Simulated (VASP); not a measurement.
**Al3Ni2: single point with PBEsol**

The system is Al3Ni2.

```
Al Ni
1.0
    -4.00314    0.00000    0.00000
    -2.00157   -3.46682    0.00000
     0.00000    0.00000   12.71893
Al Ni
6 4
Direct
  0.00000 0.00000 0.47716
  0.00000 0.00000 0.09510
  0.33333 0.33333 0.72466
  0.33333 0.33333 0.34259
  0.66667 0.66667 0.61173
  0.66667 0.66667 0.22967
  0.33333 0.33333 0.53278
  0.33333 0.33333 0.15071
  0.66667 0.66667 0.03948
  0.66667 0.66667 0.42154
```

This cell differs from its parent crystal: the distance across one plane changed.

* Program: VASP 6.6.1
* Task: single point
* Functional: PBEsol
* Potentials or basis: VASP PAW PBE potentials, release 64 (Al, Ni)
* Cutoff: 600 eV
* k mesh: 13 × 13 × 5
* Occupations: gaussian, width 0.15 eV
* Spin: no spin polarisation

| Quantity | Value |
| --- | --- |
| Pressure | -2.5 GPa |
| Largest force | 0.715 eV/Å |
| Band gap on the k mesh | zero (bands 29 and 30 overlap by 2.80 eV) |

Forces on the atoms (eV/Å):
```
Al   0.000  0.000 -0.054
Al   0.000  0.000 -0.324
Al   0.000  0.000  0.104
Al   0.000  0.000 -0.107
Al   0.000  0.000  0.014
Al   0.000  0.000 -0.286
Ni   0.000  0.000  0.259
Ni   0.000  0.000 -0.320
Ni   0.000  0.000  0.715
Ni   0.000  0.000 -0.001
```

Stress tensor (GPa, compression positive):
```
-2.29  0.00  0.00
 0.00 -2.29  0.00
 0.00  0.00 -3.05
```

Levels at points of the mesh, in eV from the Fermi level:
| k point | band 26 | band 27 | band 28 | band 29 | band 30 | band 31 | band 32 | band 33 |
| --- | --- | --- | --- | --- | --- | --- | --- | --- |
| (0.00, 0.00, 0.00) | 0.44 | 1.47 | 1.47 | 1.48 | 2.40 | 2.40 | 3.25 | 3.25 |

Wall time 34 min on 1 thread of Intel Xeon 8259CL (shared host), peak memory 0.74 GiB.

Caveat: the cell differs from its parent crystal (the distance across one plane changed); the PAW data sets were made with another functional, which shifts forces and pressure a little. Spin polarisation is off, so any magnetic state and its effect on volume and gap are missing.
